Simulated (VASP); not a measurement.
# MnS (Fm-3m) in VASP: notebook

Aim: see how the results for MnS move with the level of theory and the settings. Levels: PBEsol+D4, RPBE+D3(BJ), LDA. Tasks: relaxation of cell and atoms, single point.

Program: VASP 6.6.1. These are calculated values, not measurements. Logs are shortened: lines on timing, memory, paths and dates and some standing lists are left out, and cuts for length are marked.

### Step 1. The cell of the first run

Symmetry: Fm-3m, No. 225, cubic system. The conventional cell has a = 5.209 Å, b = 5.209 Å, c = 5.209 Å, α = 90.00°, β = 90.00°, γ = 90.00°. Mn (site symmetry m-3m) has 6 S at 2.60 Å within 3.4 Å. Within 3.4 Å of S (site symmetry m-3m) lie 6 Mn at 2.60 Å.

### Step 2. Relaxation of cell and atoms, PBEsol+D4, collinear spin, ferromagnetic start

Input file INCAR:

```
SYSTEM = MnS
PREC     = Accurate       ! precision mode
ENCUT    = 600            ! plane-wave cutoff, eV
EDIFF    = 1E-7           ! SCF threshold, eV
ISMEAR   = -1             ! smearing method
SIGMA    = 0.05           ! smearing width, eV
LREAL    = .FALSE.        ! projectors in reciprocal space
LASPH    = .TRUE.         ! aspherical terms in the spheres
NELM     = 150            ! most SCF steps
ALGO     = Normal         ! electronic algorithm
ISIF     = 3              ! what is computed and relaxed
LWAVE    = .FALSE.        ! write WAVECAR
LCHARG   = .FALSE.        ! write CHGCAR
ISPIN    = 2              ! spin polarisation
MAGMOM   = 4 0            ! initial moments
LORBIT   = 11             ! projections on sites
LMAXMIX  = 4              ! l up to which the mixer works
GGA      = PS             ! functional
IVDW     = 13             ! dispersion correction
IBRION   = 2              ! ionic algorithm
NSW      = 60             ! ionic steps
EDIFFG   = -0.01          ! ionic threshold
```

Input file KPOINTS:

```
Automatic mesh
0
G
  9 9 9
  0 0 0
```

Input file POSCAR:

```
MnS
1.0
    0.0000000000      2.6045000000      2.6045000000
    2.6045000000      0.0000000000      2.6045000000
    2.6045000000      2.6045000000      0.0000000000
Mn S
1 1
Direct
    0.0000000000      0.0000000000      0.0000000000
    0.5000000000      0.5000000000      0.5000000000
```

Potentials or basis: VASP PAW PBE potentials, release 64 (Mn_pv, S).

The run is started by

```console
> cat potpaw_PBE.64/Mn_pv/POTCAR potpaw_PBE.64/S/POTCAR > POTCAR
> mpirun -np 1 vasp_std > vasp.out
```

OUTCAR:

```text
SYSTEM = MnS
   PREC = Accurate
   ENCUT = 600
   EDIFF = 1E-7
   ISMEAR = -1
   LREAL = .FALSE.
   LASPH = .TRUE.
   NELM = 150
   ISIF = 3
   ISPIN = 2
   LORBIT = 11
   GGA = PS
   IVDW = 13
   IBRION = 2
   NSW = 60
   EDIFFG = -0.01

 ion  position               nearest neighbor table
   1  0.000  0.000  0.000-   2 2.60   2 2.60   2 2.60   2 2.60   2 2.60   2 2.60
   2  0.500  0.500  0.500-   1 2.60   1 2.60   1 2.60   1 2.60   1 2.60   1 2.60

  LATTYP: Found a face centered cubic cell.
 ALAT       =     5.2090000000

  Lattice vectors:

 A1 = (   0.0000000000,   2.6045000000,   2.6045000000)
 A2 = (   2.6045000000,   0.0000000000,   2.6045000000)
 A3 = (   2.6045000000,   2.6045000000,   0.0000000000)

Analysis of symmetry for initial positions (statically):
=====================================================================
 Subroutine PRICEL returns:
 Original cell was already a primitive cell.

 Routine SETGRP: Setting up the symmetry group for a
 face centered cubic supercell.

 Subroutine GETGRP returns: Found 48 space group operations
 (whereof 48 operations were pure point group operations)
 out of a pool of 48 trial point group operations.

The static configuration has the point symmetry O_h .

Analysis of symmetry for dynamics (positions and initial velocities):
=====================================================================
 Subroutine PRICEL returns:
 Original cell was already a primitive cell.

 Routine SETGRP: Setting up the symmetry group for a
 face centered cubic supercell.

 Subroutine GETGRP returns: Found 48 space group operations
 (whereof 48 operations were pure point group operations)
 out of a pool of 48 trial point group operations.

The dynamic configuration has the point symmetry O_h .

Analysis of structural, dynamic, and magnetic symmetry:
=====================================================================
 Subroutine PRICEL returns:
 Original cell was already a primitive cell.

 Routine SETGRP: Setting up the symmetry group for a
 face centered cubic supercell.

 Subroutine GETGRP returns: Found 48 space group operations
 (whereof 48 operations were pure point group operations)
 out of a pool of 48 trial point group operations.

The overall configuration has the point symmetry O_h .

 Subroutine INISYM returns: Found 48 space group operations
 (whereof 48 operations are pure point group operations),
 and found     1 'primitive' translations

----------------------------------------------------------------------------------------

                                     Primitive cell

  volume of cell :      35.3348

  direct lattice vectors                    reciprocal lattice vectors
     0.000000000  2.604500000  2.604500000    -0.191975427  0.191975427  0.191975427
     2.604500000  0.000000000  2.604500000     0.191975427 -0.191975427  0.191975427
     2.604500000  2.604500000  0.000000000     0.191975427  0.191975427 -0.191975427

  length of vectors
     3.683319223  3.683319223  3.683319223     0.332511194  0.332511194  0.332511194

  position of ions in fractional coordinates (direct lattice)
     0.000000000  0.000000000  0.000000000
     0.500000000  0.500000000  0.500000000

  ion indices of the primitive-cell ions
   primitive index   ion index
                 1           1
                 2           2

----------------------------------------------------------------------------------------

 KPOINTS: Automatic mesh

Automatic generation of k-mesh.
 Grid dimensions read from file:
 generate k-points for:    9    9    9

 Generating k-lattice:

  Cartesian coordinates                     Fractional coordinates (reciprocal lattice)
    -0.021330603  0.021330603  0.021330603     0.111111111  0.000000000  0.000000000
     0.021330603 -0.021330603  0.021330603     0.000000000  0.111111111  0.000000000
     0.021330603  0.021330603 -0.021330603     0.000000000  0.000000000  0.111111111

  Length of vectors
     0.036945688  0.036945688  0.036945688

  Shift w.r.t. Gamma in fractional coordinates (k-lattice)
     0.000000000  0.000000000  0.000000000

 Subroutine IBZKPT returns following result:
 ===========================================

 Found     35 irreducible k-points:

 Following reciprocal coordinates:
            Coordinates               Weight
  0.000000  0.000000  0.000000      1.000000
  0.111111  0.000000  0.000000      8.000000
  0.222222  0.000000  0.000000      8.000000
  0.333333  0.000000  0.000000      8.000000
  0.444444  0.000000  0.000000      8.000000
  0.111111  0.111111  0.000000      6.000000
[... 16 lines left out ...]
 -0.333333  0.333333  0.000000     12.000000
  0.444444  0.444444  0.000000      6.000000
 [... further k-points ...]
   k-points           NKPTS =     35   k-points in BZ     NKDIM =     35   number of bands    NBANDS=     15
   number of dos      NEDOS =    301   number of ions     NIONS =      2
   total plane-waves  NPLWV =  27000
[... 28 lines left out ...]
   EMIN   =  10.00;   EMAX   =-10.00  energy-range for DOS
   EFERMI =   0.00;   METHOD = LEGACY
   ISMEAR =    -1;   SIGMA  =   0.05  broadening in eV -4-tet -1-fermi 0-gaus
   EFERMI_NEDOS =   21; number of points for ismear=-14 and -15
   IALGO  =     38    algorithm
   IMIX   =      4    mixing-type and parameters
     AMIX     =   0.40;   BMIX     =  1.00
     AMIX_MAG =   1.60;   BMIX_MAG =  1.00
  volume/ion in A,a.u.               =      17.67       119.23
  Fermi-wavevector in a.u.,A,eV,Ry     =   1.331246  2.515690 24.112464  1.772216
  Thomas-Fermi vector in A             =   2.460272
   LORBIT       =     11    0 simple, 1 ext, 2 COOP (PROOUT), +10 PAW based schemes
   GGA     = PS    functional components
   LHFCALC =     F    Hartree Fock is set to
   AEXX    =    0.0000 exact exchange contribution
   IVDW    =    13    specifies the selected vdW correction
   LEPSILON=     F    determine dielectric tensor
   LRPA    =     F    only Hartree local field effects (RPA)
 conjugate gradient relaxation of ions
 spin polarized calculation
  energy-cutoff  :      600.00
  volume of cell :       35.33
 maximum number of plane-waves:      1243
 NGX is ok and might be reduce to    30

--------------------------------------- Ionic step        1  -------------------------------------------

 number of electron      19.0000008 magnetization       4.6852227

 Free energy of the ion-electron system (eV)
  ---------------------------------------------------
  ext. energy  EPLUGINS =         0.00000000
  ---------------------------------------------------
  free energy    TOTEN  =       -14.85793127 eV

  energy without entropy =      -14.85107111  energy(sigma->0) =      -14.85450119

------------------------ aborting loop because EDIFF is reached ----------------------------------------

  DFT-D4 for vdW energy calculation

  Edisp (eV):   -0.45983
[... 271 lines left out ...]
--------------------------------------- Ionic step        8  -------------------------------------------

 number of electron      19.0000005 magnetization       3.9421163

 Free energy of the ion-electron system (eV)
  ---------------------------------------------------
  ext. energy  EPLUGINS =         0.00000000
  ---------------------------------------------------
  free energy    TOTEN  =       -14.98449884 eV

  energy without entropy =      -14.97640784  energy(sigma->0) =      -14.98045334

 E-fermi :   8.8370     XC(G=0): -11.8346

 val. band max:        8.8326521913   @ k =   0.2222   0.2222   0.0000
 cond. band min:       8.8778904900   @ k =  -0.1111   0.1111   0.0000
 fundamental gap:      0.0452382986
 Fermi energy:         8.8370363327

 spin component 1

 k-point     1 :       0.0000    0.0000    0.0000
  band No.  band energies     occupation
      1     -41.2811      1.00000
      2     -41.2811      1.00000
      3     -41.2811      1.00000
      4      -7.1578      1.00000
      5       5.4861      1.00000
      6       5.4861      1.00000
      7       5.4861      1.00000
      8       5.6104      1.00000
      9       5.6104      1.00000
     10       6.8074      1.00000
     11       6.8074      1.00000
     12       6.8074      1.00000
     13      12.2713      0.00000
     14      17.9963      0.00000
[... 401 lines left out ...]
      2     -41.2893      1.00000
      3     -41.2893      1.00000
      4      -5.1822      1.00000
      5       1.7258      1.00000
      6       4.6139      1.00000
      7       4.7583      1.00000
      8       4.7583      1.00000
      9       5.9990      1.00000
     10       6.6241      1.00000
     11       6.6241      1.00000
     12       7.4407      1.00000
     13      10.3880      0.00000
     14      14.7537      0.00000
     15      20.5865      0.00000

 [... further k-points ...]

 spin component 2

 k-point     1 :       0.0000    0.0000    0.0000
  band No.  band energies     occupation
      1     -37.4611      1.00000
      2     -37.4611      1.00000
      3     -37.4611      1.00000
      4      -6.8775      1.00000
      5       7.0127      1.00000
      6       7.0127      1.00000
      7       7.0127      1.00000
      8       8.4548      0.99952
      9       8.4548      0.99952
     10       8.4548      0.99952
     11       8.5957      0.99205
     12       8.5957      0.99205
     13      13.0145      0.00000
     14      19.0578      0.00000
[... 401 lines left out ...]
      2     -37.4715      1.00000
      3     -37.4715      1.00000
      4      -4.9144      1.00000
      5       2.1071      1.00000
      6       5.0896      1.00000
      7       5.0896      1.00000
      8       6.9729      1.00000
      9       9.1657      0.00139
     10      10.1839      0.00000
     11      10.1839      0.00000
     12      10.5869      0.00000
     13      11.6978      0.00000
     14      16.3935      0.00000
     15      20.9615      0.00000

 [... further k-points ...]

------------------------ aborting loop because EDIFF is reached ----------------------------------------

  DFT-D4 for vdW energy calculation

  Edisp (eV):   -0.55228
[... 25 lines left out ...]
  FREE ENERGIE OF THE ION-ELECTRON SYSTEM (eV)
  ---------------------------------------------------
  free  energy   TOTEN  =       -15.5367805015 eV

  energy  without entropy=      -15.5286895030  energy(sigma->0) =      -15.53273500

 reached required accuracy - stopping structural energy minimisation

 total charge

# of ion       s       p       d       tot
------------------------------------------
    1        0.259   6.232   5.063  11.555
    2        1.322   2.404   0.000   3.726
--------------------------------------------------
tot          1.581   8.636   5.063  15.280

 magnetization (x)

# of ion       s       p       d       tot
------------------------------------------
    1        0.053   0.043   3.561   3.657
    2        0.025   0.028   0.000   0.053
--------------------------------------------------
tot          0.078   0.071   3.561   3.710
```

Wall time 2.4 min (1 thread of AMD EPYC 9R45 (Zen 5), shared host); peak memory 0.19 GiB.

Results:

```yaml
Free_energy: -15.5368 eV
Relaxed_volume: 14.49 Å³/atom
Relaxed_cell: a = 3.448 Å, b = 3.448 Å, c = 3.448 Å, α = 60.00°, β = 60.00°, γ = 60.00°
Space_group_after_relaxing_to_0.1_Å: Fm-3m (No. 225)
Energy_gained_by_relaxing: 109.5 meV/atom
Ionic_steps: 8
Pressure_after_relaxing: -0.1 GPa
Net_moment: 3.94 μB per cell
Site_moments: Mn +3.66; S +0.05 μB
Valence_electrons_inside_the_program's_atomic_spheres: Mn 11.55; S 3.73
Dispersion_energy_per_atom: -0.276 eV
```

Step by step:
| step | energy change (eV) | largest force (eV/Å) | pressure (GPa) | volume (Å³) |
| --- | --- | --- | --- | --- |
| 1 | 0.0000 | 0.0000 | -9.10 | 35.33 |
| 2 | -0.1972 | 0.0000 | -4.05 | 30.45 |
| 3 | -0.1488 | 0.0000 | 47.67 | 26.71 |
| 4 | -0.2053 | 0.0000 | -3.49 | 30.11 |
| 5 | -0.2144 | 0.0000 | 2.39 | 28.33 |
| 6 | -0.2190 | 0.0000 | -0.23 | 29.02 |
| 7 | -0.2190 | 0.0000 | 0.21 | 28.90 |
| 8 | -0.2190 | 0.0000 | -0.10 | 28.99 |

Final structure:
```
Mn S
1.0
     0.00000    2.43819    2.43819
     2.43819    0.00000    2.43819
     2.43819    2.43819    0.00000
Mn S
1 1
Cartesian
  0.0000 0.0000 0.0000
  2.4382 2.4382 2.4382
```

Caveat: the volume moved by over 15 % at a fixed basis, so the end points are rough; the PAW data sets were made with another functional, which shifts forces and pressure a little; a cell with one magnetic atom can't hold antiferromagnetic order, which such compounds often take; semilocal functionals often make such compounds metallic where correlation or magnetic order opens a gap, which also shifts bond lengths. With open d or f shells a metallic result of PBEsol can be an artefact of self-interaction; +U or a hybrid may open a gap.

### Step 3. Relaxation of cell and atoms, RPBE+D3(BJ), collinear spin, ferromagnetic start

Input file INCAR:

```
SYSTEM = MnS
PREC = Accurate
ENCUT = 600
EDIFF = 1E-7
ISMEAR = -1
SIGMA = 0.05
LREAL = .False.
LASPH = .True.
NELM = 150
ALGO = Normal
ISIF = 3
LWAVE = .False.
LCHARG = .False.
ISPIN = 2
MAGMOM = 4 0
LORBIT = 11
LMAXMIX = 4
GGA = RP
IVDW = 12
IBRION = 2
NSW = 60
EDIFFG = -0.01
```

Input file KPOINTS:

```
regular mesh
0
Gamma
  9 9 9
  0 0 0
```

POSCAR is that of step 2.

Potentials or basis: VASP PAW PBE potentials, release 64 (Mn_pv, S).

The run is started by

```console
> cat potpaw_PBE.64/Mn_pv/POTCAR potpaw_PBE.64/S/POTCAR > POTCAR
> mpirun -np 1 vasp_std > vasp.out
```

Wall time 91 s (1 thread of AMD EPYC 9R45 (Zen 5), shared host); peak memory 0.19 GiB.

Results (log left out):

```yaml
Free_energy: -16.2121 eV
Relaxed_volume: 13.47 Å³/atom
Relaxed_cell: a = 3.365 Å, b = 3.365 Å, c = 3.365 Å, α = 60.00°, β = 60.00°, γ = 60.00°
Space_group_after_relaxing_to_0.1_Å: Fm-3m (No. 225)
Ionic_steps: 4
Pressure_after_relaxing: -0.1 GPa
Net_moment: 3.78 μB per cell
Site_moments: Mn +3.53; S +0.06 μB
Valence_electrons_inside_the_program's_atomic_spheres: Mn 11.64; S 3.80
Dispersion_energy_per_atom: -1.610 eV
```

The path:
| step | energy change (eV) | largest force (eV/Å) | pressure (GPa) | volume (Å³) |
| --- | --- | --- | --- | --- |
| 1 | 0.0000 | 0.0000 | -19.42 | 35.33 |
| 2 | 0.7276 | 0.0000 | 4.59 | 25.48 |
| 3 | 0.7118 | 0.0000 | 0.12 | 26.78 |
| 4 | 0.7118 | 0.0000 | -0.06 | 26.94 |

Final structure:
```cif
data_structure
_symmetry_space_group_name_H-M 'P 1'
_symmetry_Int_Tables_number 1
_cell_length_a 3.3647
_cell_length_b 3.3647
_cell_length_c 3.3647
_cell_angle_alpha 60.000
_cell_angle_beta 60.000
_cell_angle_gamma 60.000
_cell_volume 26.94
loop_
_atom_site_label
_atom_site_type_symbol
_atom_site_fract_x
_atom_site_fract_y
_atom_site_fract_z
_atom_site_occupancy
Mn1 Mn 0.00000 0.00000 0.00000 1
S1 S 0.50000 0.50000 0.50000 1
```

Levels at points of the mesh, in eV from the Fermi level:
Spin up:
```tsv
k point	band 9	band 10	band 11	band 12	band 13	band 14	band 15
(0.00, 0.00, 0.00)	-3.30	-2.07	-2.07	-2.07	4.41	9.39	9.39
```
Spin down:
```tsv
k point	band 4	band 5	band 6	band 7	band 8	band 9	band 10	band 11	band 12	band 13
(0.00, 0.00, 0.00)	-16.30	-1.89	-1.89	-1.89	-0.53	-0.53	-0.53	-0.41	-0.41	5.14
```

Caveat: the volume moved by over 15 % at a fixed basis, so the end points are rough; the dispersion term is far too large for a dense solid, which distorts pressure and volume; the PAW data sets were made with another functional, which shifts forces and pressure a little; a cell with one magnetic atom can't hold antiferromagnetic order, which such compounds often take; semilocal functionals often make such compounds metallic where correlation or magnetic order opens a gap, which also shifts bond lengths.

### Step 4. Single point, LDA, collinear spin, ferromagnetic start

Input file INCAR:

```
  PREC = Accurate
  ENCUT = 680
  EDIFF = 1E-6
  ISMEAR = -1
  SIGMA = 0.05
  LREAL = False
  LASPH = True
  NELM = 200
  ALGO = Normal
  ISIF = 2
  LWAVE = False
  LCHARG = False
  ISPIN = 2
  MAGMOM = 4 0
  LORBIT = 11
  LMAXMIX = 4
  GGA = CA
  NBANDS = 22
  GGA_COMPAT = False
```

Input file KPOINTS:

```
regular mesh
0
Gamma
  9 9 9
```

POSCAR is that of step 3.

Potentials or basis: VASP PAW LDA potentials, release 64 (Mn_sv, S).

The run is started by

```console
> cat potpaw_LDA.64/Mn_sv/POTCAR potpaw_LDA.64/S/POTCAR > POTCAR
> mpirun -np 1 vasp_std > vasp.out
```

Run time: 27 s. Hardware: 1 thread of Intel Xeon 6975P-C (Granite Rapids), shared host; peak memory 0.19 GiB.

Results (log left out):

```yaml
Free_energy: -15.0169 eV
Pressure: -12.8 GPa
Net_moment: 4.49 μB per cell
Site_moments: Mn +3.87; S +0.09 μB
Valence_electrons_inside_the_program's_atomic_spheres: Mn 12.80; S 3.69
```

Levels at points of the mesh, in eV from the Fermi level:
Spin up:
```tsv
k point	band 10	band 11	band 12	band 13	band 14	band 15	band 16	band 17
(0.00, 0.00, 0.00)	-2.98	-1.84	-1.84	-1.84	1.72	8.67	8.67	8.67
```
Spin down:
```
           k point  band 4  band 5  band 6  band 7  band 8  band 9  band 10  band 11  band 12  band 13
(0.00, 0.00, 0.00)  -45.92  -14.19   -1.59   -1.59   -1.59    0.04     0.04     0.04     0.16     0.16
```

Caveat: the cell stands under tension; a cell with one magnetic atom can't hold antiferromagnetic order, which such compounds often take; semilocal functionals often make such compounds metallic where correlation or magnetic order opens a gap, which also shifts bond lengths. With open d or f shells a metallic result of LDA can be an artefact of self-interaction; +U or a hybrid may open a gap.

### Step 5. The runs side by side

| task | level | potentials or basis | cell | cutoff (eV) | gap on the mesh (eV) | pressure (GPa) | moment (μB) | relaxed volume (Å³/atom) |
| --- | --- | --- | --- | --- | --- | --- | --- | --- |
| relaxation of cell and atoms | PBEsol+D4 | VASP PAW PBE potentials, release 64 (Mn_pv, S) | relaxed | 600 | none | -0.1 | 3.94 | 14.49 |
| relaxation of cell and atoms | RPBE+D3(BJ) | VASP PAW PBE potentials, release 64 (Mn_pv, S) | relaxed | 600 | none | -0.1 | 3.78 | 13.47 |
| single point | LDA | VASP PAW LDA potentials, release 64 (Mn_sv, S) | as given | 680 | none | -12.8 | 4.49 | - |

Alike in all rows: spin collinear, ferromagnetic start; k mesh 9 × 9 × 9; smearing fermi-dirac 0.05 eV.

Caveats: a cell with one magnetic atom can't hold antiferromagnetic order, which such compounds often take; semilocal functionals often make such compounds metallic where correlation or magnetic order opens a gap, which also shifts bond lengths; the volume moved by over 15 % at a fixed basis, so the end points are rough (at least some runs); the PAW data sets were made with another functional, which shifts forces and pressure a little (at least some runs); the dispersion term is far too large for a dense solid, which distorts pressure and volume (at least some runs); the cell stands under tension (at least some runs).

Total energies depend on the potentials used, so only differences within one code and one set of settings carry meaning.

The gap in the log of VASP goes by the Fermi energy; the results here count the filled bands.